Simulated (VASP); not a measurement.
# Cu (I4/mmm) in VASP: single point with PBEsol

Aim: the single point of Cu with PBEsol.

All numbers are computed with VASP 6.6.1; they aren't measurements. Logs are shortened: lines on timing, memory, paths and dates and some standing lists are left out, and cuts for length are marked.

## Step 1: The cell of the first run

Symmetry: I4/mmm, No. 139, tetragonal system. Conventional cell: a = 2.951 Å, b = 2.951 Å, c = 2.759 Å, α = 90.00°, β = 90.00°, γ = 90.00°. Within 3.3 Å of Cu (site symmetry 4/mmm) lie 14 Cu at 2.50 to 2.95 Å.

## Step 2: Single point, PBEsol

POSCAR reads:

```
Cu
1.0
   -1.4755302431      1.4755302431      1.3795566845
    1.4755302431     -1.4755302431      1.3795566845
    1.4755302431      1.4755302431     -1.3795566845
Cu
1
Direct
    0.0000000000      0.0000000000      0.0000000000
```

INCAR.step1 reads:

```
SYSTEM = Cu
PREC = Accurate
ENCUT = 520
EDIFF = 1E-7
ISMEAR = 0
SIGMA = 0.1
LREAL = .False.
LASPH = .True.
NELM = 80
ALGO = Normal
ISIF = 2
LWAVE = .False.
LCHARG = .True.
LMAXMIX = 4
GGA = PS
NBANDS = 12
```

KPOINTS.step1 reads:

```
regular mesh
0
Gamma
  20 20 20
  0 0 0
```

INCAR.step2 reads:

```
SYSTEM = Cu
PREC = Accurate
ENCUT = 520
EDIFF = 1E-7
ISMEAR = -5
SIGMA = 0.1
LREAL = .False.
LASPH = .True.
NELM = 80
ALGO = Normal
ISIF = 2
LWAVE = .False.
LCHARG = .False.
LMAXMIX = 4
GGA = PS
LORBIT = 10
NBANDS = 12
NEDOS = 1001
ICHARG = 11
```

KPOINTS.step2 reads:

```
regular mesh
0
Gamma
  30 30 30
  0 0 0
```

Potentials or basis: VASP PAW PBE potentials, release 64 (Cu).

Launch:

```sh
$ cat potpaw_PBE.64/Cu/POTCAR > POTCAR
$ cp INCAR.step1 INCAR
$ cp KPOINTS.step1 KPOINTS
$ mpirun -np 1 vasp_std > vasp.out
$ cp INCAR.step2 INCAR
$ cp KPOINTS.step2 KPOINTS
$ mpirun -np 1 vasp_std > vasp.out
```

OUTCAR:

```text
SYSTEM = Cu
   PREC = Accurate
   ENCUT = 520
   EDIFF = 1E-7
   ISMEAR = -5
   LREAL = .False.
   LASPH = .True.
   NELM = 80
   ISIF = 2
   GGA = PS
   LORBIT = 10
   ICHARG = 11

 ion  position               nearest neighbor table
   1  0.000  0.000  0.000-

  LATTYP: Found a body centered tetragonal cell.
 ALAT       =     2.9510604862
 C/A-ratio  =     0.9349565629

  Lattice vectors:

 A1 = (  -1.4755302431,   1.4755302431,   1.3795566845)
 A2 = (   1.4755302431,  -1.4755302431,   1.3795566845)
 A3 = (   1.4755302431,   1.4755302431,  -1.3795566845)

Analysis of symmetry for initial positions (statically):
=====================================================================
 Subroutine PRICEL returns:
 Original cell was already a primitive cell.

 Routine SETGRP: Setting up the symmetry group for a
 body centered tetragonal supercell.

 Subroutine GETGRP returns: Found 16 space group operations
 (whereof 16 operations were pure point group operations)
 out of a pool of 16 trial point group operations.

The static configuration has the point symmetry D_4h.

Analysis of symmetry for dynamics (positions and initial velocities):
=====================================================================
 Subroutine PRICEL returns:
 Original cell was already a primitive cell.

 Routine SETGRP: Setting up the symmetry group for a
 body centered tetragonal supercell.

 Subroutine GETGRP returns: Found 16 space group operations
 (whereof 16 operations were pure point group operations)
 out of a pool of 16 trial point group operations.

The dynamic configuration has the point symmetry D_4h.

 Subroutine INISYM returns: Found 16 space group operations
 (whereof 16 operations are pure point group operations),
 and found     1 'primitive' translations

----------------------------------------------------------------------------------------

                                     Primitive cell

  volume of cell :      12.0142

  direct lattice vectors                    reciprocal lattice vectors
    -1.475530243  1.475530243  1.379556685     0.000000000  0.338861235  0.362435270
     1.475530243 -1.475530243  1.379556685     0.338861235  0.000000000  0.362435270
     1.475530243  1.475530243 -1.379556685     0.338861235  0.338861235  0.000000000

  length of vectors
     2.501510672  2.501510672  2.501510672     0.496171605  0.496171605  0.479222154

  position of ions in fractional coordinates (direct lattice)
     0.000000000  0.000000000  0.000000000

  ion indices of the primitive-cell ions
   primitive index   ion index
                 1           1

----------------------------------------------------------------------------------------

 KPOINTS: regular mesh

Automatic generation of k-mesh.
 Grid dimensions read from file:
 generate k-points for:   30   30   30

 Generating k-lattice:

  Cartesian coordinates                     Fractional coordinates (reciprocal lattice)
     0.000000000  0.011295374  0.012081176     0.033333333 -0.000000000  0.000000000
     0.011295374  0.000000000  0.012081176    -0.000000000  0.033333333  0.000000000
     0.011295374  0.011295374  0.000000000     0.000000000  0.000000000  0.033333333

  Length of vectors
     0.016539054  0.016539054  0.015974072

  Shift w.r.t. Gamma in fractional coordinates (k-lattice)
     0.000000000  0.000000000  0.000000000

 TETIRR: Found  66454 inequivalent tetrahedra from   162000

 Subroutine IBZKPT returns following result:
 ===========================================

 Found   1992 irreducible k-points:

 Following reciprocal coordinates:
            Coordinates               Weight
  0.000000  0.000000  0.000000      1.000000
  0.033333  0.000000  0.000000      8.000000
  0.066667  0.000000  0.000000      8.000000
  0.100000 -0.000000  0.000000      8.000000
  0.133333  0.000000  0.000000      8.000000
  0.166667  0.000000  0.000000      8.000000
[... 16 lines left out ...]
  0.233333  0.033333  0.000000     16.000000
  0.266667  0.033333  0.000000     16.000000
 [... further k-points ...]
   k-points           NKPTS =   1992   k-points in BZ     NKDIM =   1992   number of bands    NBANDS=     12
   number of dos      NEDOS =   1001   number of ions     NIONS =      1
   total plane-waves  NPLWV =   8000
   dimension x,y,z NGX =    20 NGY =   20 NGZ =   20
   dimension x,y,z NGXF=    40 NGYF=   40 NGZF=   40
   ions per type =               1
   NGX,Y,Z   is equivalent  to a cutoff of  13.29, 13.29, 13.29 a.u.
   NGXF,Y,Z  is equivalent  to a cutoff of  26.58, 26.58, 26.58 a.u.
 SYSTEM =  Cu
   PREC   = accura    normal or accurate (medium, high low for compatibility)
   ISTART =      0    job   : 0-new  1-cont  2-samecut
   ICHARG =     11    charge: 1-file 2-atom 10-const
   ISPIN  =      1    spin polarized calculation?
   LNONCOLLINEAR =      F non collinear calculations
   LSORBIT =      F    spin-orbit coupling
   LASPH  =      T    aspherical Exc in radial PAW
   ENCUT  =  520.0 eV  38.22 Ry    6.18 a.u.   4.65  4.65  4.65*2*pi/ulx,y,z
   NELM   =     80;   NELMIN=  2; NELMDL=  0     # of ELM steps
   EDIFF  = 0.1E-06   stopping-criterion for ELM
   LREAL  =      F    real-space projection
   EDIFFG = 0.1E-05   stopping-criterion for IOM
   NSW    =      0    number of steps for IOM
   IBRION =     -1    ionic relax: 0-MD 1-quasi-New 2-CG
   NFREE  =      0    steps in history (QN), initial steepest desc. (CG)
   ISIF   =      2    stress and relaxation
   ISYM   =      2    0-nonsym 1-usesym 2-fastsym
   POTIM  = 0.5000    time-step for ionic-motion
   TEBEG  =    0.0;   TEEND  =   0.0 temperature during run
   PSTRESS=    0.0 pullay stress
   NELECT =      11.0000    total number of electrons
   NUPDOWN=      -1.0000    fix difference up-down
   EMIN   =  10.00;   EMAX   =-10.00  energy-range for DOS
   EFERMI =   0.00;   METHOD = LEGACY
   ISMEAR =    -5;   SIGMA  =   0.10  broadening in eV -4-tet -1-fermi 0-gaus
   EFERMI_NEDOS =   21; number of points for ismear=-14 and -15
   IALGO  =     38    algorithm
   IMIX   =      4    mixing-type and parameters
     AMIX     =   0.40;   BMIX     =  1.00
     AMIX_MAG =   1.60;   BMIX_MAG =  1.00
  volume/ion in A,a.u.               =      12.01        81.08
  Fermi-wavevector in a.u.,A,eV,Ry     =   1.589671  3.004042 34.382637  2.527053
  Thomas-Fermi vector in A             =   2.688484
   LORBIT       =     10    0 simple, 1 ext, 2 COOP (PROOUT), +10 PAW based schemes
   GGA     = PS    functional components
   LHFCALC =     F    Hartree Fock is set to
   AEXX    =    0.0000 exact exchange contribution
   IVDW    =     0    specifies the selected vdW correction
   LEPSILON=     F    determine dielectric tensor
   LRPA    =     F    only Hartree local field effects (RPA)
 non-spin polarized calculation
 Fermi weights with tetrahedron method with Bloechl corrections
  energy-cutoff  :      520.00
  volume of cell :       12.01
 maximum number of plane-waves:       338

 number of electron      10.9999992 magnetization

 Free energy of the ion-electron system (eV)
  ---------------------------------------------------
  ext. energy  EPLUGINS =         0.00000000
  ---------------------------------------------------
  free energy    TOTEN  =        -4.25701846 eV

  energy without entropy =       -4.25701846  energy(sigma->0) =       -4.25701846

 E-fermi :   7.1875     XC(G=0): -12.8091

 val. band max:        7.1842110809   @ k =   0.5000   0.1667   0.1000
 cond. band min:       7.1773055541   @ k =  -0.4000   0.4000   0.2000
 fundamental gap:     -0.0069055268
 Fermi energy:         7.1874793868

 k-point     1 :       0.0000    0.0000    0.0000
  band No.  band energies     occupation
      1      -2.0621      2.00000
      2       3.9756      2.00000
      3       4.2395      2.00000
      4       4.2395      2.00000
      5       4.9748      2.00000
      6       5.2552      2.00000
      7      31.2812      0.00000
      8      31.2812      0.00000
      9      33.1474      0.00000
     10      35.0441      0.00000
     11      35.1440      0.00000
     12      35.1746      0.00000

 k-point     2 :       0.0333    0.0000    0.0000
  band No.  band energies     occupation
      1      -2.0186      2.00000
      2       3.9804      2.00000
      3       4.2383      2.00000
      4       4.2423      2.00000
      5       4.9757      2.00000
      6       5.2485      2.00000
      7      31.0573      0.00000
      8      31.1314      0.00000
      9      32.6950      0.00000
     10      34.2936      0.00000
     11      34.4748      0.00000
     12      34.9056      0.00000

 k-point     3 :       0.0667    0.0000    0.0000
  band No.  band energies     occupation
      1      -1.8886      2.00000
      2       3.9881      2.00000
      3       4.2337      2.00000
      4       4.2575      2.00000
      5       4.9787      2.00000
      6       5.2300      2.00000
      7      30.3464      0.00000
      8      30.7467      0.00000
      9      31.5229      0.00000
     10      33.3052      0.00000
     11      33.8612      0.00000
     12      34.5764      0.00000
[... 286 lines left out ...]
 k-point    23 :       0.2333    0.0333    0.0000
  band No.  band energies     occupation
      1       0.2523      2.00000
      2       3.7187      2.00000
      3       4.1051      2.00000
      4       4.9239      2.00000
      5       5.0491      2.00000
      6       5.1706      2.00000
      7      21.0148      0.00000
      8      26.4107      0.00000
      9      27.0433      0.00000
     10      29.3542      0.00000
     11      31.5450      0.00000
     12      35.9448      0.00000

 k-point    24 :       0.2667    0.0333    0.0000
  band No.  band energies     occupation
      1       0.7922      2.00000
      2       3.6413      2.00000
      3       4.1408      2.00000
      4       5.0485      2.00000
      5       5.1119      2.00000
      6       5.2109      2.00000
      7      19.3245      0.00000
      8      25.7761      0.00000
      9      26.2714      0.00000
     10      29.0233      0.00000
     11      31.3246      0.00000
     12      36.5339      0.00000

 [... further k-points ...]

------------------------ aborting loop because EDIFF is reached ----------------------------------------

  FORCE on cell =-STRESS in cart. coord.  units (eV):
  Direction    XX          YY          ZZ          XY          YZ          ZX
  --------------------------------------------------------------------------------------
  -------------------------------------------------------------------------------------
  Total       -0.4074397     -0.4074397     -0.4177975      0.0000000     -0.0000000      0.0000000
  in kB      -54.3348117    -54.3348117    -55.7160916      0.0000000     -0.0000000      0.0000000
  external PRESSURE =     -54.7952383 kB  Pullay stress =       0.0000000 kB

 VOLUME and BASIS-vectors are now :
 -----------------------------------------------------------------------------
  energy-cutoff  :      520.00
  volume of cell :       12.01
      direct lattice vectors                 reciprocal lattice vectors
    -1.475530243  1.475530243  1.379556685     0.000000000  0.338861235  0.362435270
     1.475530243 -1.475530243  1.379556685     0.338861235  0.000000000  0.362435270
     1.475530243  1.475530243 -1.379556685     0.338861235  0.338861235  0.000000000

 POSITION                                       TOTAL-FORCE (eV/Angst)
 -----------------------------------------------------------------------------------
      0.00000      0.00000      0.00000        -0.000000     -0.000000     -0.000000
 -----------------------------------------------------------------------------------
    total drift:                                0.000000     -0.000000      0.000000

  FREE ENERGIE OF THE ION-ELECTRON SYSTEM (eV)
  ---------------------------------------------------
  free  energy   TOTEN  =        -4.2570184579 eV

  energy  without entropy=       -4.2570184579  energy(sigma->0) =       -4.25701846

 total charge

# of ion       s       p       d       tot
------------------------------------------
    1        0.444   0.374   9.168   9.986
```

Run time: 3.4 min. Hardware: 1 thread of Intel Xeon Platinum 8488C (Sapphire Rapids), shared host; peak memory 0.51 GiB.

What came out:

| Item | Value |
| --- | --- |
| Valence electrons inside the program's atomic spheres | Cu 9.99 |

Caveat: the PAW data sets were made with another functional, which shifts forces and pressure a little.
